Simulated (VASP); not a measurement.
## SiO2: relaxation of cell and atoms with r2SCAN

Crystal: SiO2.

```
Si O
1.0
     4.17730    0.00000    0.00000
     0.00000    4.17730    0.00000
     0.00000    0.00000    2.66520
Si O
2 4
Direct
  0.00000 0.00000 0.00000
  0.50000 0.50000 0.50000
  0.30590 0.30590 0.00000
  0.19410 0.80590 0.50000
  0.69410 0.69410 0.00000
  0.80590 0.19410 0.50000
```

```
Program                : VASP 6.6.1
Task                   : relaxation of cell and atoms
Functional             : r2SCAN
Potentials or basis    : VASP PAW PBE potentials, release 64 (Si, O)
Cutoff                 : 660 eV
k mesh                 : 6 × 6 × 8
Occupations            : gaussian, width 0.02 eV
Spin                   : no spin polarisation
Dipole correction      : no
Further INCAR settings : ALGO = Normal; EDIFF = 1e-07; IBRION = 2; EDIFFG = -0.002; NSW = 100; ISIF = 3
```

| Property | Result |
| --- | --- |
| Relaxed volume | 7.78 Å³/atom |
| Relaxed cell | a = 4.181 Å, b = 4.181 Å, c = 2.672 Å, α = 90.00°, β = 90.00°, γ = 90.00° |
| Space group after relaxing (to 0.1 Å) | P4_2/mnm (No. 136) |
| Energy gained by relaxing | 0.2 meV/atom |
| Ionic steps | 5 |
| Pressure after relaxing | 0.0 GPa |
| Band gap on the k mesh | 6.51 eV |

The path:
```csv
step,energy change (eV),largest force (eV/Å),pressure (GPa),volume (Å³)
1,0.0000,0.0176,1.50,46.51
2,0.0012,0.0643,-2.26,47.00
3,-0.0011,0.0164,-0.04,46.71
4,-0.0011,0.0115,0.00,46.70
5,-0.0011,0.0006,-0.01,46.71
```

Final structure:
```
Si O
1.0
     4.18101    0.00000    0.00000
     0.00000    4.18101    0.00000
     0.00000    0.00000    2.67178
Si O
2 4
Direct
  0.00000 0.00000 0.00000
  0.50000 0.50000 0.50000
  0.30592 0.30592 0.00000
  0.19408 0.80592 0.50000
  0.69408 0.69408 0.00000
  0.80592 0.19408 0.50000
```

Levels at points of the mesh, in eV from the valence-band top:
| k point | band 12 | band 13 | band 14 | band 15 | band 16 | band 17 | band 18 | band 19 | band 20 |
| --- | --- | --- | --- | --- | --- | --- | --- | --- | --- |
| (0.00, 0.00, 0.00) | -3.19 | -2.52 | -0.88 | -0.88 | 0.00 | 6.51 | 7.62 | 9.45 | 9.45 |
| (0.50, 0.00, 0.00) | -3.94 | -2.72 | -2.72 | -1.08 | -1.08 | 8.69 | 8.69 | 10.03 | 10.03 |
| (0.50, 0.50, 0.00) | -3.32 | -2.70 | -2.70 | -2.32 | -2.32 | 8.39 | 8.39 | 11.04 | 11.04 |
| (0.00, 0.00, 0.50) | -4.67 | -3.12 | -3.12 | -2.71 | -2.71 | 10.15 | 10.15 | 13.74 | 13.74 |
| (0.50, 0.00, 0.50) | -4.01 | -2.31 | -2.31 | -1.80 | -1.80 | 9.82 | 9.82 | 10.91 | 10.91 |
| (0.50, 0.50, 0.50) | -4.54 | -1.78 | -1.78 | -1.61 | -1.61 | 8.16 | 8.16 | 12.02 | 12.02 |

It took 23 min on 1 thread of Oxide Virtual Turin-like Processor, on a shared host, peak memory 0.18 GiB.

Caveat: the PAW data sets were made with another functional, which shifts forces and pressure a little. A k mesh can miss the band edges.
